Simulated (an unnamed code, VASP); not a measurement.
**WCl5 in VASP and in the unnamed code**

File POSCAR:

```
WCl5
1.0
   14.0000000000      0.0000000000      0.0000000000
    0.0000000000     14.0000000000      0.0000000000
    0.0000000000      0.0000000000     14.0000000000
W Cl
1 5
Direct
    0.5000000000      0.5000000000      0.5000000000
    0.5000000000      0.5000000000      0.6607142900
    0.5000000000      0.5000000000      0.3392857100
    0.6607142900      0.5000000000      0.5000000000
    0.4196428600      0.6391785700      0.5000000000
    0.4196428600      0.3608214300      0.5000000000
```

File INCAR.step1:

```
SYSTEM = WCl5
PREC     = Accurate       ! precision mode
ENCUT    = 500            ! plane-wave cutoff, eV
ISMEAR   = 0              ! smearing method
SIGMA    = 0.05           ! smearing width, eV
LREAL    = .False.        ! projectors in reciprocal space
LASPH    = .True.         ! aspherical terms in the spheres
NELM     = 200            ! most SCF steps
ISPIN    = 2              ! spin polarisation
MAGMOM   = 1 0 0 0 0 0    ! initial moments
LMAXMIX  = 4              ! l up to which the mixer works
GGA      = PE             ! functional
ALGO     = Normal         ! electronic algorithm
EDIFF    = 1E-5           ! SCF threshold, eV
LWAVE    = .True.         ! write WAVECAR
LCHARG   = .False.        ! write CHGCAR
GGA_COMPAT= .False.      
IBRION   = 2              ! ionic algorithm
EDIFFG   = -0.01          ! ionic threshold
NELMIN   = 4            
NSW      = 100            ! ionic steps
NELMDL   = -8           
NCORE    = 4
```

Contents of INCAR.step2:

```
SYSTEM = WCl5
PREC     = Accurate       ! precision mode
ENCUT    = 500            ! plane-wave cutoff, eV
EDIFF    = 1E-7           ! SCF threshold, eV
ISMEAR   = 0              ! smearing method
SIGMA    = 0.05           ! smearing width, eV
LREAL    = .False.        ! projectors in reciprocal space
LASPH    = .True.         ! aspherical terms in the spheres
NELM     = 200            ! most SCF steps
ALGO     = Normal         ! electronic algorithm
ISIF     = 2              ! what is computed and relaxed
LWAVE    = .False.        ! write WAVECAR
LCHARG   = .False.        ! write CHGCAR
ISPIN    = 2              ! spin polarisation
MAGMOM   = 1 0 0 0 0 0    ! initial moments
LORBIT   = 11             ! projections on sites
LMAXMIX  = 4              ! l up to which the mixer works
METAGGA  = R2SCAN         ! meta-GGA
LMIXTAU  = .True.       
IVDW     = 13             ! dispersion correction
VDW_S6   = 1.0          
VDW_S8   = 0.6018749    
VDW_A1   = 0.51559235   
VDW_A2   = 5.77342911   
IBRION   = 2              ! ionic algorithm
NSW      = 80             ! ionic steps
EDIFFG   = -0.01          ! ionic threshold
ISTART   = 1            
GGA_COMPAT= .False.      
NELMIN   = 4            
NCORE    = 4
```

File KPOINTS:

```
regular mesh
0
Gamma
  1 1 1
  0 0 0
```

Input for the unnamed code:

```yaml
crystal:
  lattice:
    - [14.0, 0.0, 0.0]
    - [0.0, 14.0, 0.0]
    - [0.0, 0.0, 14.0]
  atoms:
    - { symbol: W, position: [0.5, 0.5, 0.5], spin: 1.0 }
    - { symbol: Cl, position: [0.5, 0.5, 0.66071429] }
    - { symbol: Cl, position: [0.5, 0.5, 0.33928571] }
    - { symbol: Cl, position: [0.66071429, 0.5, 0.5] }
    - { symbol: Cl, position: [0.41964286, 0.63917857, 0.5] }
    - { symbol: Cl, position: [0.41964286, 0.36082143, 0.5] }
magnetization:
  spin_polarized: true
scf:
  occupations: { method: gaussian, width: 0.05 }
output:
  forces: true
  stress: false
  eigenvalues: true
  populations: true
  write_density: true
  write_potential: true
  elf: true
  volumetric_format: npy
hamiltonian:
  xc: r2scan
  dispersion: d4
relax:
  f_tol: 0.01
kpoints:
  mp_grid: { grid: [1, 1, 1] }
```

Alike in both runs: task relaxation of the atoms; functional r2SCAN; dispersion D4; k mesh 1 × 1 × 1; occupations gaussian, width 0.05 eV; collinear spin.

|  | VASP | unnamed code |
| --- | --- | --- |
| version | VASP 6.6.1 | unnamed code |
| potentials or method | VASP PAW PBE potentials, release 64 (W_sv, Cl) | scalar-relativistic, plane waves, PAW |
| plane-wave cutoff (eV) | 500 | 500 |
| valence electrons in the cell | 49 | 49 |

VASP gave:

```
gap on the k mesh at the Fermi level, each at its own relaxed structure (eV) : 0.53
net moment per atom (μB)                                                     : 0.17
size of the moment on the site where the two differ most (μB)                : 0.75
```

**Question.** What did the unnamed code give for the same quantities?

**Answer.** gap on the k mesh at the Fermi level, each at its own relaxed structure (eV): 0.51; net moment per atom (μB): 0.17; size of the moment on the site where the two differ most (μB): 0.53.

VASP's potentials were made for PBE, not for r2SCAN. Site moments also hang on the region over which each program counts them. The unnamed code's warnings: end state compared, xc potential rough in thin density.

Spin-orbit coupling is off throughout.

Time and hardware:

|  | VASP | unnamed code |
| --- | --- | --- |
| wall time | not given | 9.1 min |
| run on | 4 cores (one MPI rank each) | 8 threads |
| processor | Intel Xeon 6975P-C (Granite Rapids) | Intel Xeon Platinum 8375C (Ice Lake) |
| launch command | `mpirun -np 4 vasp_gam > vasp.out` | `dft run input.yaml --threads 8 --pin off --max-ram 24576MiB --backend cpu --events-out ev --progress --plain --runs-dir out` |

Each time is that of a single run on a shared host, so it is rough. The unnamed code's time covers its whole relaxation, of 6 steps. The unnamed code was a development build. These times show the scale of the cost.
